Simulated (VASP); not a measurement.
Set up this calculation in VASP 6.6.1, as the native input.

- Task: single point
- Functional: PBE
- Potentials or basis: VASP PAW PBE potentials, release 64 (Hf_pv, C)
- Cutoff: 520 eV
- k mesh: 14 × 14 × 13
- Occupations: fermi-dirac, width 0.08 eV
- Spin: no spin polarisation
- Dipole correction: no
- k mesh for the DOS: 21 × 21 × 20
- Occupations for the DOS: tetrahedron
- Further INCAR settings: ALGO = Normal; EDIFF = 1e-07; NBANDS = 14

The system is HfC (WC type).

```
Hf C
1.0
     3.23548    0.00000    0.00000
    -1.61774    2.80201    0.00000
     0.00000    0.00000    2.91438
Hf C
1 1
Direct
  0.00000 0.00000 0.00000
  0.33333 0.66667 0.50000
```

The input as run:

POSCAR

```
HfC
1.0
    3.2354803994      0.0000000000      0.0000000000
   -1.6177401997      2.8020082193      0.0000000000
    0.0000000000      0.0000000000      2.9143827057
Hf C
1 1
Direct
    0.0000000000      0.0000000000      0.0000000000
    0.3333333333      0.6666666667      0.5000000000
```

INCAR.step1

```
SYSTEM = HfC
ALGO = Normal ; EDIFF = 1E-7
ENCUT = 520 ; GGA = PE
ISIF = 2 ; ISMEAR = -1
LASPH = .TRUE. ; LCHARG = .TRUE.
LMAXMIX = 4 ; LREAL = .FALSE.
LWAVE = .FALSE. ; NBANDS = 14
NELM = 80 ; PREC = Accurate
SIGMA = 0.08
```

KPOINTS.step1

```
k-points
0
G
  14 14 13
  0 0 0
```

INCAR.step2

```
SYSTEM = HfC
ALGO = Normal ; EDIFF = 1E-7
ENCUT = 520 ; GGA = PE
ICHARG = 11 ; ISIF = 2
ISMEAR = -5 ; LASPH = .TRUE.
LCHARG = .FALSE. ; LMAXMIX = 4
LORBIT = 10 ; LREAL = .FALSE.
LWAVE = .FALSE. ; NBANDS = 14
NEDOS = 1001 ; NELM = 80
PREC = Accurate ; SIGMA = 0.08
```

KPOINTS.step2

```
k-points
0
G
  21 21 20
  0 0 0
```

Potentials or basis: VASP PAW PBE potentials, release 64 (Hf_pv, C).

Launch:

```sh
$ cat potpaw_PBE.64/Hf_pv/POTCAR potpaw_PBE.64/C/POTCAR > POTCAR
$ cp INCAR.step1 INCAR
$ cp KPOINTS.step1 KPOINTS
$ mpirun -np 1 vasp_std > vasp.out
$ cp INCAR.step2 INCAR
$ cp KPOINTS.step2 KPOINTS
$ mpirun -np 1 vasp_std > vasp.out
```

It gave:

```
Valence electrons inside the program's atomic spheres : Hf 8.55; C 2.35
```

It took 80 s on 1 thread of Intel(R) Xeon(R) Platinum 8488C (Sapphire Rapids), on a shared host, peak memory 0.31 GiB.
